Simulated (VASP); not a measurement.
# Al: single point with PBE

The system is Al, a slab with vacuum.

```xyz
18
Lattice="12.1500 0.0000 0.0000 0.0000 5.7276 0.0000 0.0000 0.0000 14.8638" Properties=species:S:1:pos:R:3 pbc="T T T"
Al    0.0000    0.0000    1.0000
Al    4.0500    0.0000    1.0000
Al    8.1000    0.0000    1.0000
Al    0.0000    2.8638    1.0000
Al    4.0500    2.8638    1.0000
Al    8.1000    2.8638    1.0000
Al    1.7745    1.3204    2.6836
Al    5.6806    1.1314    3.1007
Al    9.9101    1.3824    2.3870
Al    1.9226    4.2954    2.2847
Al    6.0739    4.0438    2.7360
Al    9.8171    4.0906    3.0205
Al   -0.4941    0.1411    3.9855
Al    3.9132   -0.3545    4.2900
Al    7.7264   -0.1291    4.2958
Al   -0.3465    2.7141    4.2955
Al    3.7433    2.5317    4.2966
Al    7.7701    2.8020    4.3673
```

| Property | Result |
| --- | --- |
| Program | VASP 6.6.1 |
| Task | single point |
| Functional | PBE |
| Potentials or basis | VASP PAW PBE potentials, release 64 (Al) |
| Cutoff | 400 eV |
| k mesh | 1 × 2 × 1 |
| Occupations | fermi-dirac, width 0.1 eV |
| Spin | no spin polarisation |
| Dipole correction | no |
| Further INCAR settings | ALGO = Normal; EDIFF = 1e-06; NBANDS = 42; NELMDL = -8 |

```json
{
 "Largest force": "0.974 eV/Å",
 "Band gap on the k mesh": "zero (bands 27 and 28 overlap by 0.58 eV)"
}
```

Forces on the atoms (eV/Å):
```
Al  -0.420  0.401 -0.114
Al  -0.050 -0.057  0.186
Al  -0.206 -0.307  0.046
Al  -0.399 -0.422 -0.025
Al   0.100 -0.069  0.193
Al  -0.193  0.199  0.020
Al   0.622  0.212  0.132
Al   0.479  0.292 -0.456
Al   0.487  0.056 -0.289
Al   0.547 -0.142 -0.009
Al  -0.816  0.083 -0.524
Al  -0.319  0.318  0.069
Al   0.289 -0.541  0.403
Al  -0.675 -0.311  0.091
Al   0.567 -0.061  0.234
Al   0.090  0.315 -0.077
Al  -0.411  0.305  0.026
Al   0.309 -0.271  0.095
```

Levels at points of the mesh, in eV from the Fermi level:
| k point | band 23 | band 24 | band 25 | band 26 | band 27 | band 28 | band 29 | band 30 | band 31 | band 32 |
| --- | --- | --- | --- | --- | --- | --- | --- | --- | --- | --- |
| (0.00, 0.00, 0.00) | -1.00 | -0.87 | -0.64 | -0.53 | -0.46 | -0.23 | -0.12 | 0.18 | 0.88 | 0.95 |
| (0.00, 0.50, 0.00) | -0.34 | -0.27 | -0.16 | 0.02 | 0.35 | 0.54 | 0.91 | 1.08 | 1.73 | 1.81 |

Wall time 120 s on 1 thread of Intel Xeon 8481C, with other jobs on the host, peak memory 0.58 GiB.

Caveat: the k points lie up to 0.55 Å⁻¹ apart, too coarse for converged energies and pressures of a metal; there is no dipole correction, which matters where the two faces differ.
